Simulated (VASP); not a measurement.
Wanted: the native input for a VASP 6.6.1 run.

* Task: single point
* Functional: PBE
* Potentials or basis: VASP PAW PBE potentials, release 64 (Al, Ga_d, Sb)
* Cutoff: 500 eV
* k mesh: 4 × 4 × 2
* Occupations: gaussian, width 0.2 eV
* Spin: no spin polarisation
* Dipole correction: no
* Further INCAR settings: ALGO = Normal; EDIFF = 1e-06; NBANDS = 35

The structure of AlGa3Sb2 lies in POSCAR:

```
AlGa3Sb2
1.0
    4.4080632311      0.0000000000      0.0000000000
   -2.2040316155      3.8174947396      0.0000000000
    0.0000000000      0.0000000000      8.2042103109
Al Ga Sb
1 3 2
Direct
    0.3333333333      0.6666666667      0.0000000000
    0.3333333333      0.6666666667      0.5000000000
    0.6666666667      0.3333333333      0.0000000000
    0.6666666667      0.3333333333      0.5000000000
    0.0000000000      0.0000000000      0.2290541578
    0.0000000000      0.0000000000      0.7709458422
```

The cell was generated, and may not be a known phase.

These files were run (other wordings do the same):

INCAR

```
SYSTEM = AlGa3Sb2
ALGO = Normal ; EDIFF = 1E-6
ENCUT = 500 ; GGA = PE
GGA_COMPAT = .FALSE. ; ISIF = 2
ISMEAR = 0 ; LASPH = .TRUE.
LCHARG = .FALSE. ; LREAL = .FALSE.
LWAVE = .FALSE. ; NBANDS = 35
NELM = 120 ; PREC = Accurate
SIGMA = 0.2
```

KPOINTS

```
k-points
0
G
  4 4 2
  0 0 0
```

Potentials or basis: VASP PAW PBE potentials, release 64 (Al, Ga_d, Sb).

The run is started by

```bash
$ cat potpaw_PBE.64/Al/POTCAR potpaw_PBE.64/Ga_d/POTCAR potpaw_PBE.64/Sb/POTCAR > POTCAR
$ mpirun -np 1 vasp_std > vasp.out
```

Results of the run:

* Pressure: -0.2 GPa
* Largest force: 0.020 eV/Å
* Band gap on the k mesh: zero (bands 26 and 27 overlap by 1.25 eV)

Caveat: the k points lie up to 0.41 Å⁻¹ apart, too coarse for converged energies and pressures of a metal; spin-orbit coupling is left out, which moves the levels of the heavy elements.

Wall time 33 s on 1 thread of Intel Xeon 8481C, with other jobs on the host, peak memory 0.24 GiB.
